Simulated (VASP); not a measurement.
A run of VASP 6.6.1 is set up as follows.

Contents of POSCAR:

```
Ge
1.0
    0.0000000000      2.9174740759      2.6840761498
    2.9174740759      0.0000000000      2.6840761498
    2.9174740759      2.9174740759      0.0000000000
Ge
2
Direct
    0.5000000000      0.5000000000      0.5000000000
    0.7500000000      0.7500000000      0.7500000000
```

Contents of INCAR.step1:

```
  PREC = Accurate
  ENCUT = 520
  ISMEAR = 0
  SIGMA = 0.03
  LREAL = F
  LASPH = T
  NELM = 60
  NBANDS = 21
  GGA = PE
  ALGO = Normal
  EDIFF = 1E-4
  LWAVE = T
  LCHARG = F
```

INCAR.step2

```
  PREC = Accurate
  ENCUT = 520
  EDIFF = 1E-7
  ISMEAR = 0
  SIGMA = 0.03
  LREAL = F
  LASPH = T
  NELM = 60
  ALGO = Normal
  ISIF = 2
  LWAVE = F
  LCHARG = F
  METAGGA = R2SCAN
  LMIXTAU = T
  NBANDS = 21
  ISTART = 1
```

File KPOINTS:

```
regular mesh
0
Gamma
  12 12 12
```

Potentials or basis: VASP PAW PBE potentials, release 64 (Ge_d).

Run with:

```bash
$ cat potpaw_PBE.64/Ge_d/POTCAR > POTCAR
$ cp INCAR.step1 INCAR
$ mpirun -np 1 vasp_std > vasp.out
$ cp INCAR.step2 INCAR
$ mpirun -np 1 vasp_std > vasp.out
```

(1) What does it give for the pressure?

(2) Estimate the band gap on the k mesh.

## Answers

(1) 0.0 GPa.

(2) zero (filled and empty bands touch).

Caveat: the stress differs along the axes, from -2 to 4 GPa; semilocal functionals underestimate gaps, and a narrow one can read as zero; the PAW data sets were made with another functional, which shifts forces and pressure a little.

Cost: the r2SCAN single point behind this (2 atoms in its input) needed 8.8 min (wall time) on one MPI rank of Intel Xeon Platinum 8259CL (Skylake/Cascade Lake). The host was shared, so the time is rough.
